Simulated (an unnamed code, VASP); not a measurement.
## BaTiO3: VASP beside the unnamed code

```xyz
5
Lattice="2.8277 1.6326 2.3641 -2.8277 1.6326 2.3641 0.0000 -3.2651 2.3641" Properties=species:S:1:pos:R:3 pbc="T T T"
Ba    0.0000    0.0000   -0.0139
Ti    0.0000    0.0000    3.4494
O     0.0000    1.6110    2.4513
O    -1.3952   -0.8055    2.4513
O     1.3952   -0.8055    2.4513
```

Change from the starting cell: z stretched by +2 %, ions relaxed.

Alike in both runs: task relaxation of the atoms; functional PBE; k mesh 8 × 8 × 8; occupations fermi-dirac, width 0.02 eV; no spin polarisation.

|  | VASP | unnamed code |
| --- | --- | --- |
| version | VASP 6.6.1 | unnamed code |
| potentials or method | VASP PAW PBE potentials, release 64 (Ba_sv, Ti_sv, O) | plane-wave PAW, scalar-relativistic |
| plane-wave cutoff (eV) | 520 | 420 |
| valence electrons in the cell | 40 | 40 |

The unnamed code gave:

| Quantity | Value |
| --- | --- |
| gap on the k mesh at the Fermi level, each at its own relaxed structure (eV) | 2.55 |

Problem. What did VASP give for the same quantities?

Solution. gap on the k mesh at the Fermi level, each at its own relaxed structure (eV): 2.42.

The unnamed code's warnings: stress scf threshold loose.

Spin-orbit coupling is off throughout.

Cost of the runs:

|  | VASP | unnamed code |
| --- | --- | --- |
| wall time | not given | 41 s |
| run on | 1 core | 1 thread |
| processor | AMD EPYC 9R45 (Zen 5) | Intel Xeon Platinum 8488C (Sapphire Rapids) |
| launch command | `mpirun -np 1 vasp_std > vasp.out` | `dft run input.yaml --threads 1 --pin off --max-ram 3072MiB --backend cpu --events-out ev --progress --plain --runs-dir out` |

Each time is that of a single run on a shared host, so it is rough. The unnamed code's time covers its whole relaxation, of 5 steps. The unnamed code was a development build. These times show the scale of the cost.
